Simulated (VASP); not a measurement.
Tl3SbOs, 10 atoms in the cell. The structure is hexagonal, space group P6_3/mmc (No. 194). Conventional cell: a = 8.211 Å, b = 8.211 Å, c = 4.861 Å, α = 90.00°, β = 90.00°, γ = 120.00°. Tl (site symmetry mm2) has 2 Os at 2.90 Å and 2 Sb at 3.21 Å and 6 Tl at 3.59 to 3.64 Å within 3.8 Å. Sb (site symmetry -6m2) has 12 Tl at 3.21 to 4.11 Å within 4.2 Å. Within 3.2 Å of Os (site symmetry -3m) lie 2 Os at 2.43 Å and 6 Tl at 2.90 Å. 

```yaml
Program: VASP 6.6.1
Task: single point
Functional: PBE
Potentials_or_basis: VASP PAW PBE potentials, release 64 (Tl_d, Sb, Os)
Cutoff: 520 eV
k_mesh: 3 × 3 × 4
Occupations: gaussian, width 0.1 eV
Spin: no spin polarisation
Dipole_correction: no
Further_INCAR_settings: ALGO = Fast; EDIFF = 1e-07; NBANDS = 63
```

Potentials or basis: VASP PAW PBE potentials, release 64 (Tl_d, Sb, Os).

Command:

```sh
$ cat potpaw_PBE.64/Tl_d/POTCAR potpaw_PBE.64/Sb/POTCAR potpaw_PBE.64/Os/POTCAR > POTCAR
$ mpirun -np 1 vasp_std > vasp.out
```

Hardware: 1 thread of Intel(R) Xeon(R) 6975P-C (Granite Rapids), on a shared host.

Question: Estimate the wall time of this run.

Answer: Wall time 100 s on 1 thread of Intel(R) Xeon(R) 6975P-C (Granite Rapids), on a shared host, peak memory 0.43 GiB. Counts: scf iterations 16, k points 9.
